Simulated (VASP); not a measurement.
A run of VASP 6.6.1 is set up as follows.

The input INCAR:

```
PREC = Accurate
ENCUT = 600
EDIFF = 1E-6
ISMEAR = 0
SIGMA = 0.018000000000000002
LREAL = False
LASPH = True
NELM = 120
ALGO = Normal
ISIF = 2
LWAVE = False
LCHARG = False
GGA = PE
NBANDS = 16
GGA_COMPAT = False
```

The input KPOINTS:

```
regular mesh
0
Gamma
  10 10 10
```

POSCAR

```
NbC
1.0
    0.0000000000      2.2345500000      2.2345500000
    2.2345500000      0.0000000000      2.2345500000
    2.2345500000      2.2345500000      0.0000000000
Nb C
1 1
Direct
    0.0000000000      0.0000000000      0.0000000000
    0.5000000000      0.5000000000      0.5000000000
```

Potentials or basis: VASP PAW PBE potentials, release 64 (Nb_sv, C).

Run with:

```bash
$ cat potpaw_PBE.64/Nb_sv/POTCAR potpaw_PBE.64/C/POTCAR > POTCAR
$ mpirun -np 1 vasp_std > vasp.out
```

(1) Estimate the band gap on the k mesh.

(2) Estimate the pressure.

## Answers

(1) zero (an odd number of electrons rules out a gap without spin polarisation).

(2) 2.5 GPa.

Caveat: an odd number of electrons without spin polarisation forces a metal; a magnetic or distorted state may lie lower.

Cost: the PBE single point behind this (2 atoms in its input) needed 21 s of wall time on one MPI rank of Intel Xeon Platinum 8259CL (Skylake/Cascade Lake). The host was shared with other jobs, which can slow a run.
